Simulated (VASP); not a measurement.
# ScRu3 (I4/mmm) in VASP: single point with LDA

Aim: the single point of ScRu3 with LDA.

All numbers are computed with VASP 6.6.1; they aren't measurements. Logs are shortened: lines on timing, memory, paths and dates and some standing lists are left out, and cuts for length are marked.

### 1 The cell of the first run

The structure is tetragonal, space group I4/mmm (No. 139). Conventional cell: a = 3.845 Å, b = 3.845 Å, c = 8.658 Å, α = 90.00°, β = 90.00°, γ = 90.00°. Sc (site symmetry 4/mmm) has 12 Ru at 2.72 to 2.89 Å within 3.6 Å. Within 3.6 Å of Ru (site symmetry -4m2) lie 8 Ru at 2.72 to 2.89 Å and 4 Sc at 2.89 Å. Ru (site symmetry 4/mmm) has 4 Sc at 2.72 Å and 8 Ru at 2.89 Å within 3.6 Å.

### 2 Single point, LDA (strained)

INCAR reads:

```
PREC     = Accurate       # precision mode
ENCUT    = 520            # plane-wave cutoff, eV
EDIFF    = 1E-6           # SCF threshold, eV
ISMEAR   = 0              # smearing method
SIGMA    = 0.1            # smearing width, eV
LREAL    = False          # projectors in reciprocal space
LASPH    = True           # aspherical terms in the spheres
NELM     = 100            # most SCF steps
ALGO     = Fast           # electronic algorithm
ISIF     = 2              # what is computed and relaxed
LWAVE    = False          # write WAVECAR
LCHARG   = True           # write CHGCAR
LELF     = True           # ELF
LVHAR    = True         
NBANDS   = 34             # bands
```

KPOINTS reads:

```
regular mesh
0
Gamma
  16 16 16
```

POSCAR reads:

```
ScRu3
1.0
   -1.9223787184      1.9223787184      4.3288297971
    1.9223787184     -1.9223787184      4.3288297971
    1.9223787184      1.9223787184     -4.3288297971
Sc Ru
1 3
Direct
    0.0000000000      0.0000000000      0.0000000000
    0.7500000000      0.2500000000      0.5000000000
    0.2500000000      0.7500000000      0.5000000000
    0.5000000000      0.5000000000      0.0000000000
```

Potentials or basis: VASP PAW LDA potentials, release 64 (Sc_sv, Ru_pv).

Run with:

```console
> cat potpaw_LDA.64/Sc_sv/POTCAR potpaw_LDA.64/Ru_pv/POTCAR > POTCAR
> mpirun -np 1 vasp_std > vasp.out
```

OUTCAR:

```text
PREC = Accurate
   ENCUT = 520
   EDIFF = 1E-6
   ISMEAR = 0
   LREAL = False
   LASPH = True
   NELM = 100
   ISIF = 2

 ion  position               nearest neighbor table
   1  0.000  0.000  0.000-   4 2.72   4 2.72   4 2.72   4 2.72   3 2.89   2 2.89   3 2.89   3 2.89
                             2 2.89   2 2.89   3 2.89   2 2.89
   2  0.750  0.250  0.500-   3 2.72   3 2.72   3 2.72   3 2.72   4 2.89   1 2.89   4 2.89   1 2.89
                             4 2.89   4 2.89   1 2.89   1 2.89
   3  0.250  0.750  0.500-   2 2.72   2 2.72   2 2.72   2 2.72   4 2.89   1 2.89   4 2.89   4 2.89
                             1 2.89   1 2.89   4 2.89   1 2.89
   4  0.500  0.500  0.000-   1 2.72   1 2.72   1 2.72   1 2.72   3 2.89   2 2.89   3 2.89   2 2.89
                             3 2.89   3 2.89   2 2.89   2 2.89

  LATTYP: Found a body centered tetragonal cell.
 ALAT       =     3.8447574368
 C/A-ratio  =     2.2518090508

  Lattice vectors:

 A1 = (  -1.9223787184,   1.9223787184,   4.3288297971)
 A2 = (   1.9223787184,  -1.9223787184,   4.3288297971)
 A3 = (   1.9223787184,   1.9223787184,  -4.3288297971)

Analysis of symmetry for initial positions (statically):
=====================================================================
 Subroutine PRICEL returns:
 Original cell was already a primitive cell.

 Routine SETGRP: Setting up the symmetry group for a
 body centered tetragonal supercell.

 Subroutine GETGRP returns: Found 16 space group operations
 (whereof 16 operations were pure point group operations)
 out of a pool of 16 trial point group operations.

The static configuration has the point symmetry D_4h.

Analysis of symmetry for dynamics (positions and initial velocities):
=====================================================================
 Subroutine PRICEL returns:
 Original cell was already a primitive cell.

 Routine SETGRP: Setting up the symmetry group for a
 body centered tetragonal supercell.

 Subroutine GETGRP returns: Found 16 space group operations
 (whereof 16 operations were pure point group operations)
 out of a pool of 16 trial point group operations.

The dynamic configuration has the point symmetry D_4h.

 Subroutine INISYM returns: Found 16 space group operations
 (whereof 16 operations are pure point group operations),
 and found     1 'primitive' translations

----------------------------------------------------------------------------------------

                                     Primitive cell

  volume of cell :      63.9895

  direct lattice vectors                    reciprocal lattice vectors
    -1.922378718  1.922378718  4.328829797     0.000000000  0.260094432  0.115504657
     1.922378718 -1.922378718  4.328829797     0.260094432  0.000000000  0.115504657
     1.922378718  1.922378718 -4.328829797     0.260094432  0.260094432  0.000000000

  length of vectors
     5.111736230  5.111736230  5.111736230     0.284588192  0.284588192  0.367829073

  position of ions in fractional coordinates (direct lattice)
     0.000000000  0.000000000  0.000000000
     0.750000000  0.250000000  0.500000000
     0.250000000  0.750000000  0.500000000
     0.500000000  0.500000000  0.000000000

  ion indices of the primitive-cell ions
   primitive index   ion index
                 1           1
                 2           2
                 3           3
                 4           4

----------------------------------------------------------------------------------------

 KPOINTS: regular mesh

Automatic generation of k-mesh.
 Grid dimensions read from file:
 generate k-points for:   16   16   16

 Generating k-lattice:

  Cartesian coordinates                     Fractional coordinates (reciprocal lattice)
     0.000000000  0.016255902  0.007219041     0.062500000 -0.000000000  0.000000000
     0.016255902  0.000000000  0.007219041    -0.000000000  0.062500000  0.000000000
     0.016255902  0.016255902  0.000000000     0.000000000  0.000000000  0.062500000

  Length of vectors
     0.017786762  0.017786762  0.022989317

  Shift w.r.t. Gamma in fractional coordinates (k-lattice)
     0.000000000  0.000000000  0.000000000

 Subroutine IBZKPT returns following result:
 ===========================================

 Found    349 irreducible k-points:

 Following reciprocal coordinates:
            Coordinates               Weight
  0.000000  0.000000  0.000000      1.000000
  0.062500 -0.000000  0.000000      8.000000
  0.125000 -0.000000  0.000000      8.000000
  0.187500  0.000000  0.000000      8.000000
  0.250000 -0.000000  0.000000      8.000000
  0.312500 -0.000000  0.000000      8.000000
[... 16 lines left out ...]
 -0.125000  0.062500 -0.000000     16.000000
 -0.062500  0.062500  0.000000      4.000000
 [... further k-points ...]
   k-points           NKPTS =    349   k-points in BZ     NKDIM =    349   number of bands    NBANDS=     34
   number of dos      NEDOS =    301   number of ions     NIONS =      4
   total plane-waves  NPLWV =  64000
   dimension x,y,z NGX =    40 NGY =   40 NGZ =   40
   dimension x,y,z NGXF=    80 NGYF=   80 NGZF=   80
   ions per type =               1   3
   NGX,Y,Z   is equivalent  to a cutoff of  13.01, 13.01, 13.01 a.u.
   NGXF,Y,Z  is equivalent  to a cutoff of  26.02, 26.02, 26.02 a.u.
 SYSTEM =  unknown system
   PREC   = accura    normal or accurate (medium, high low for compatibility)
   ISTART =      0    job   : 0-new  1-cont  2-samecut
   ICHARG =      2    charge: 1-file 2-atom 10-const
   ISPIN  =      1    spin polarized calculation?
   LNONCOLLINEAR =      F non collinear calculations
   LSORBIT =      F    spin-orbit coupling
   LASPH  =      T    aspherical Exc in radial PAW
   ENCUT  =  520.0 eV  38.22 Ry    6.18 a.u.   9.50  9.50  9.50*2*pi/ulx,y,z
   NELM   =    100;   NELMIN=  2; NELMDL= -5     # of ELM steps
   EDIFF  = 0.1E-05   stopping-criterion for ELM
   LREAL  =      F    real-space projection
   EDIFFG = 0.1E-04   stopping-criterion for IOM
   NSW    =      0    number of steps for IOM
   IBRION =     -1    ionic relax: 0-MD 1-quasi-New 2-CG
   NFREE  =      0    steps in history (QN), initial steepest desc. (CG)
   ISIF   =      2    stress and relaxation
   ISYM   =      2    0-nonsym 1-usesym 2-fastsym
   POTIM  = 0.5000    time-step for ionic-motion
   TEBEG  =    0.0;   TEEND  =   0.0 temperature during run
   PSTRESS=    0.0 pullay stress
   NELECT =      53.0000    total number of electrons
   NUPDOWN=      -1.0000    fix difference up-down
   EMIN   =  10.00;   EMAX   =-10.00  energy-range for DOS
   EFERMI =   0.00;   METHOD = LEGACY
   ISMEAR =     0;   SIGMA  =   0.10  broadening in eV -4-tet -1-fermi 0-gaus
   EFERMI_NEDOS =   21; number of points for ismear=-14 and -15
   IALGO  =     68    algorithm
   IMIX   =      4    mixing-type and parameters
     AMIX     =   0.40;   BMIX     =  1.00
     AMIX_MAG =   1.60;   BMIX_MAG =  1.00
  volume/ion in A,a.u.               =      16.00       107.96
  Fermi-wavevector in a.u.,A,eV,Ry     =   1.537437  2.905335 32.160260  2.363712
  Thomas-Fermi vector in A             =   2.643946
   LORBIT       =      0    0 simple, 1 ext, 2 COOP (PROOUT), +10 PAW based schemes
   GGA     = CA    functional components
   LHFCALC =     F    Hartree Fock is set to
   AEXX    =    0.0000 exact exchange contribution
   IVDW    =     0    specifies the selected vdW correction
   LEPSILON=     F    determine dielectric tensor
   LRPA    =     F    only Hartree local field effects (RPA)
 non-spin polarized calculation
 RMM-DIIS sequential band-by-band and
 Gauss-broadening in eV      SIGMA  =   0.10
  energy-cutoff  :      520.00
  volume of cell :       63.99
 maximum number of plane-waves:      1752
 NGX is ok and might be reduce to    40

 number of electron      53.0000007 magnetization

 Free energy of the ion-electron system (eV)
  ---------------------------------------------------
  ext. energy  EPLUGINS =         0.00000000
  ---------------------------------------------------
  free energy    TOTEN  =       -38.31939900 eV

  energy without entropy =      -38.29688389  energy(sigma->0) =      -38.30814144

 E-fermi :   8.8439     XC(G=0): -13.0437

 val. band max:        8.8426408847   @ k =  -0.3750   0.1875   0.0000
 cond. band min:       8.8447651006   @ k =   0.4375   0.3125   0.0625
 fundamental gap:      0.0021242159
 Fermi energy:         8.8439239880

 k-point     1 :       0.0000    0.0000    0.0000
  band No.  band energies     occupation
      1     -39.0656      2.00000
      2     -33.5530      2.00000
      3     -33.5530      2.00000
      4     -33.4425      2.00000
      5     -33.2212      2.00000
      6     -33.1465      2.00000
[... 26 lines left out ...]
     33      12.5991      0.00000
     34      12.7561      0.00000

 k-point     2 :       0.0625   -0.0000    0.0000
  band No.  band energies     occupation
      1     -39.0658      2.00000
      2     -33.5508      2.00000
      3     -33.5491      2.00000
      4     -33.4384      2.00000
      5     -33.2250      2.00000
      6     -33.1498      2.00000
[... 26 lines left out ...]
     33      12.7000      0.00000
     34      12.8305      0.00000

 k-point     3 :       0.1250   -0.0000    0.0000
  band No.  band energies     occupation
      1     -39.0662      2.00000
      2     -33.5438      2.00000
      3     -33.5374      2.00000
      4     -33.4270      2.00000
      5     -33.2348      2.00000
      6     -33.1597      2.00000
[... 26 lines left out ...]
     33      12.6355      0.00000
     34      13.2926      0.00000
[... 704 lines left out ...]
 k-point    23 :      -0.1250    0.0625   -0.0000
  band No.  band energies     occupation
      1     -39.0662      2.00000
      2     -33.5593      2.00000
      3     -33.5149      2.00000
      4     -33.4264      2.00000
      5     -33.2384      2.00000
      6     -33.1785      2.00000
[... 26 lines left out ...]
     33      12.6562      0.00000
     34      13.5783      0.00000

 k-point    24 :      -0.0625    0.0625    0.0000
  band No.  band energies     occupation
      1     -39.0658      2.00000
      2     -33.5579      2.00000
      3     -33.5352      2.00000
      4     -33.4361      2.00000
      5     -33.2288      2.00000
      6     -33.1607      2.00000
[... 26 lines left out ...]
     33      12.6492      0.00000
     34      13.0760      0.00000

 [... further k-points ...]

------------------------ aborting loop because EDIFF is reached ----------------------------------------

  FORCE on cell =-STRESS in cart. coord.  units (eV):
  Direction    XX          YY          ZZ          XY          YZ          ZX
  --------------------------------------------------------------------------------------
  -------------------------------------------------------------------------------------
  Total       -7.2549840     -7.2549840     -9.9896548      0.0000000      0.0000000      0.0000000
  in kB     -181.6513538   -181.6513538   -250.1224436      0.0000000      0.0000000      0.0000000
  external PRESSURE =    -204.4750504 kB  Pullay stress =       0.0000000 kB

 VOLUME and BASIS-vectors are now :
 -----------------------------------------------------------------------------
  energy-cutoff  :      520.00
  volume of cell :       63.99
      direct lattice vectors                 reciprocal lattice vectors
    -1.922378718  1.922378718  4.328829797     0.000000000  0.260094432  0.115504657
     1.922378718 -1.922378718  4.328829797     0.260094432  0.000000000  0.115504657
     1.922378718  1.922378718 -4.328829797     0.260094432  0.260094432  0.000000000

 POSITION                                       TOTAL-FORCE (eV/Angst)
 -----------------------------------------------------------------------------------
      0.00000      0.00000      0.00000         0.000000     -0.000000     -0.000000
      0.00000      1.92238      2.16441         0.000000      0.000000      0.000000
      1.92238      0.00000      2.16441        -0.000000      0.000000      0.000000
      0.00000      0.00000      4.32883         0.000000     -0.000000     -0.000000
 -----------------------------------------------------------------------------------
    total drift:                               -0.000000     -0.000000      0.000000

  FREE ENERGIE OF THE ION-ELECTRON SYSTEM (eV)
  ---------------------------------------------------
  free  energy   TOTEN  =       -38.3193989964 eV

  energy  without entropy=      -38.2968838863  energy(sigma->0) =      -38.30814144
```

Wall time 32 min (1 thread of AMD EPYC (Zen 3), shared host); peak memory 0.66 GiB.

What came out:

```
Free energy            : -38.3194 eV
Pressure               : -20.4 GPa
Band gap on the k mesh : zero (an odd number of electrons rules out a gap without spin polarisation)
```

Stress tensor (GPa, compression positive):
```
-18.17   0.00   0.00
  0.00 -18.17   0.00
  0.00   0.00 -25.01
```

Caveat: the cell differs from its parent crystal (strained); the stress differs along the axes, from -25 to -18 GPa.
